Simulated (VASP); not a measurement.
# K3BaF5 (P-62m) in VASP: notebook, part 2 of 2

VASP 6.6.1. Earlier steps stand in the parts before.

## (4) Relaxation of cell and atoms, PBE

This run uses another cell than the first one, of 21.63 Å³/atom.

The input, INCAR:

```
ALGO = Normal
EDIFF = 1E-6
EDIFFG = -0.04
ENCUT = 600
GGA = PE
IBRION = 2
ISIF = 3
ISMEAR = 0
LASPH = T
LCHARG = F
LREAL = F
LWAVE = F
NELM = 100
NSW = 90
PREC = Accurate
SIGMA = 0.1
```

The input, KPOINTS:

```
k-points
0
Gamma
  3 3 6
```

The input, POSCAR:

```
K3BaF5
1.0
    7.9913322203      0.0000000000      0.0000000000
   -3.9956661101      6.9206967129      0.0000000000
    0.0000000000      0.0000000000      3.5199164081
K Ba F
3 1 5
Direct
    0.4844911111      0.0000000000      0.5000000000
    0.5155088889      0.5155088889      0.5000000000
    0.0000000000      0.4844911111      0.5000000000
    0.0000000000      0.0000000000      0.5000000000
    0.2296879427      0.0000000000      0.0000000000
    0.0000000000      0.2296879427      0.0000000000
    0.6666666667      0.3333333333      0.0000000000
    0.3333333333      0.6666666667      0.0000000000
    0.7703120573      0.7703120573      0.0000000000
```

Potentials or basis: VASP PAW PBE potentials, release 64 (K_sv, Ba_sv, F).

Run with:

```bash
> cat potpaw_PBE.64/K_sv/POTCAR potpaw_PBE.64/Ba_sv/POTCAR potpaw_PBE.64/F/POTCAR > POTCAR
> mpirun -np 1 vasp_std > vasp.out
```

OUTCAR:

```text
EDIFF = 1E-6
   EDIFFG = -0.04
   ENCUT = 600
   GGA = PE
   IBRION = 2
   ISIF = 3
   ISMEAR = 0
   LASPH = T
   LREAL = F
   NELM = 100
   NSW = 90
   PREC = Accurate

 ion  position               nearest neighbor table
   1  0.484  0.000  0.500-   5 2.69   5 2.69   4 3.87   4 4.12
   2  0.516  0.516  0.500-   9 2.69   9 2.69   4 3.87   4 4.12
   3  0.000  0.484  0.500-   6 2.69   6 2.69   4 3.87   4 4.12
   4  0.000  0.000  0.500-   5 2.54   5 2.54   6 2.54   6 2.54   9 2.54   9 2.54   1 3.87   3 3.87
                             2 3.87   1 4.12   3 4.12   2 4.12
   5  0.230  0.000  0.000-   4 2.54   4 2.54   1 2.69   1 2.69
   6  0.000  0.230  0.000-   4 2.54   4 2.54   3 2.69   3 2.69
[... 811 lines left out ...]
  external PRESSURE =       0.9911269 kB  Pullay stress =       0.0000000 kB

 VOLUME and BASIS-vectors are now :
 -----------------------------------------------------------------------------
  energy-cutoff  :      600.00
  volume of cell :      197.03
      direct lattice vectors                 reciprocal lattice vectors
     8.020430823  0.000000000  0.000000000     0.124681582  0.071984945 -0.000000000
    -4.010215412  6.945896842  0.000000000    -0.000000000  0.143969889 -0.000000000
     0.000000000  0.000000000  3.536809639     0.000000000 -0.000000000  0.282740691

 POSITION                                       TOTAL-FORCE (eV/Angst)
 -----------------------------------------------------------------------------------
     -0.12386      6.94590      1.76840        -0.003879     -0.000000      0.000000
      2.06704      3.58022      1.76840         0.001940      0.003359      0.000000
      6.07726      3.36568      1.76840         0.001940     -0.003359     -0.000000
      8.02043      0.00000      1.76840        -0.000000     -0.000000      0.000000
      1.85005      0.00000      0.00000         0.036944      0.000000      0.000000
     -0.92503      1.60219      0.00000        -0.018472      0.031994      0.000000
      4.01022      2.31530      0.00000        -0.000000     -0.000000      0.000000
     -0.00000      4.63060      0.00000        -0.000000      0.000000      0.000000
      3.08519      5.34370      3.53681        -0.018472     -0.031994     -0.000000
 -----------------------------------------------------------------------------------
    total drift:                                0.000001      0.000001      0.000001

  FREE ENERGIE OF THE ION-ELECTRON SYSTEM (eV)
  ---------------------------------------------------
  free  energy   TOTEN  =       -40.1442252298 eV

  energy  without entropy=      -40.1442252298  energy(sigma->0) =      -40.14422523

 reached required accuracy - stopping structural energy minimisation
```

OSZICAR:

```text
N       E                     dE             d eps       ncg     rms          rms(c)
DAV:   1     0.692578286604E+03    0.69258E+03   -0.39952E+04  1032   0.174E+03
DAV:   2     0.425590088989E+01   -0.68832E+03   -0.67499E+03  1343   0.445E+02
DAV:   3    -0.427265764026E+02   -0.46982E+02   -0.46853E+02  1256   0.115E+02
[... 17 lines left out ...]
DAV:   5    -0.401442249929E+02   -0.14479E-03   -0.44570E-04  1421   0.113E-01    0.799E-02
DAV:   6    -0.401442264297E+02   -0.14368E-05   -0.29929E-04  1631   0.707E-02    0.215E-02
DAV:   7    -0.401442281367E+02   -0.17071E-05   -0.36666E-05  1656   0.228E-02    0.677E-03
DAV:   8    -0.401442246364E+02    0.35003E-05   -0.35537E-06  1253   0.998E-03    0.174E-03
DAV:   9    -0.401442252298E+02   -0.59336E-06   -0.37812E-07   663   0.317E-03
   2 F= -.40144225E+02 E0= -.40144225E+02  d E =-.755924E-02
```

CONTCAR:

```text
K3BaF5
   1.00000000000000
     8.0204308231919956    0.0000000000002102    0.0000000000000000
    -4.0102154115456337    6.9458968422194260    0.0000000000000000
     0.0000000000000000    0.0000000000000000    3.5368096385691601
  K               Ba              F
     3     1     5
Direct
     0.4845564324943807    1.0000000000000000    0.5000000000000000
     0.5154435675056193    0.5154435675056193    0.5000000000000000
     1.0000000000000000    0.4845564324943807    0.5000000000000000
     1.0000000000000000    0.0000000000000000    0.5000000000000000
     0.2306675268343075    0.0000000000000000    0.0000000000000000
     0.0000000000000000    0.2306675268343075    0.0000000000000000
     0.6666666667000030    0.3333333332999970    0.0000000000000000
     0.3333333332999970    0.6666666667000030    0.0000000000000000
     0.7693324731656925    0.7693324731656925    1.0000000000000000

  0.00000000E+00  0.00000000E+00  0.00000000E+00
  0.00000000E+00  0.00000000E+00  0.00000000E+00
  0.00000000E+00  0.00000000E+00  0.00000000E+00
  0.00000000E+00  0.00000000E+00  0.00000000E+00
  0.00000000E+00  0.00000000E+00  0.00000000E+00
  0.00000000E+00  0.00000000E+00  0.00000000E+00
  0.00000000E+00  0.00000000E+00  0.00000000E+00
  0.00000000E+00  0.00000000E+00  0.00000000E+00
  0.00000000E+00  0.00000000E+00  0.00000000E+00
```

It took 2.3 min on 1 thread of Intel Xeon 6975P-C (Granite Rapids), shared host; peak memory 0.4 GiB.

Results:

```yaml
Free_energy: -40.1442 eV
Relaxed_volume: 21.89 Å³/atom
Relaxed_cell: a = 8.020 Å, b = 8.020 Å, c = 3.537 Å, α = 90.00°, β = 90.00°, γ = 120.00°
Space_group_after_relaxing_to_0.1_Å: P-62m (No. 189)
Energy_gained_by_relaxing: 0.8 meV/atom
Ionic_steps: 2
Pressure_after_relaxing: 0.1 GPa
Largest_force_after_relaxing: 0.037 eV/Å
Band_gap_on_the_k_mesh: 4.13 eV
```

Forces in eV/Å, atoms in the order of the input:
```
K   -0.004  0.000  0.000
K    0.002  0.003  0.000
K    0.002 -0.003  0.000
Ba   0.000  0.000  0.000
F    0.037  0.000  0.000
F   -0.018  0.032  0.000
F    0.000  0.000  0.000
F    0.000  0.000  0.000
F   -0.018 -0.032  0.000
```

Step by step:
```
step  energy change (eV)  largest force (eV/Å)  pressure (GPa)  volume (Å³)
   1              0.0000                0.1623            0.62       194.67
   2             -0.0076                0.0369            0.10       197.03
```

Final structure:
```
K Ba F
1.0
     8.02043    0.00000    0.00000
    -4.01022    6.94590    0.00000
     0.00000    0.00000    3.53681
K Ba F
3 1 5
Direct
  0.48456 0.00000 0.50000
  0.51544 0.51544 0.50000
  0.00000 0.48456 0.50000
  0.00000 0.00000 0.50000
  0.23067 0.00000 0.00000
  0.00000 0.23067 0.00000
  0.66667 0.33333 0.00000
  0.33333 0.66667 0.00000
  0.76933 0.76933 0.00000
```

Levels at points of the mesh, in eV from the valence-band top:
```
           k point  band 32  band 33  band 34  band 35  band 36  band 37  band 38  band 39  band 40  band 41
(0.00, 0.00, 0.00)    -0.36    -0.20    -0.20    -0.10     0.00     4.13     5.91     5.91     5.99     7.82
(0.00, 0.00, 0.50)    -0.44    -0.30    -0.30    -0.17    -0.17     6.42     6.43     6.43     7.22     7.22
```

Caveat: spin-orbit coupling is left out, which moves the levels of the heavy elements.

## (5) Summary

```tsv
task	cell	k mesh	cutoff (eV)	smearing	gap on the mesh (eV)	pressure (GPa)	relaxed volume (Å³/atom)	largest force (eV/Å)
relaxation of cell and atoms	relaxed from a = 7.084, b = 7.084, c = 4.356 Å, angles 90.0, 90.0, 120.0°, 9 atoms, atomic positions A	3 × 3 × 4	600	gaussian 0.1 eV	4.16	0.0	21.68	0.03
single point	a = 8.038, b = 8.038, c = 3.523 Å, angles 90.0, 90.0, 120.0°, 9 atoms, atomic positions B	6 × 6 × 6	520	gaussian 0.02 eV	4.15	0.4	-	0.16
relaxation of cell and atoms	relaxed from a = 7.991, b = 7.991, c = 3.520 Å, angles 90.0, 90.0, 120.0°, 9 atoms, atomic positions C	3 × 3 × 6	600	gaussian 0.1 eV	4.13	0.1	21.89	0.04
```

Alike in all rows: level PBE; potentials or basis VASP PAW PBE potentials, release 64 (K_sv, Ba_sv, F); no spin polarisation.

Caveats: spin-orbit coupling is left out, which moves the levels of the heavy elements; a cell axis changed by over 15 % at a fixed basis, so the end point is rough (at least some runs).

Absolute energies hang on the potentials; compare differences alone.
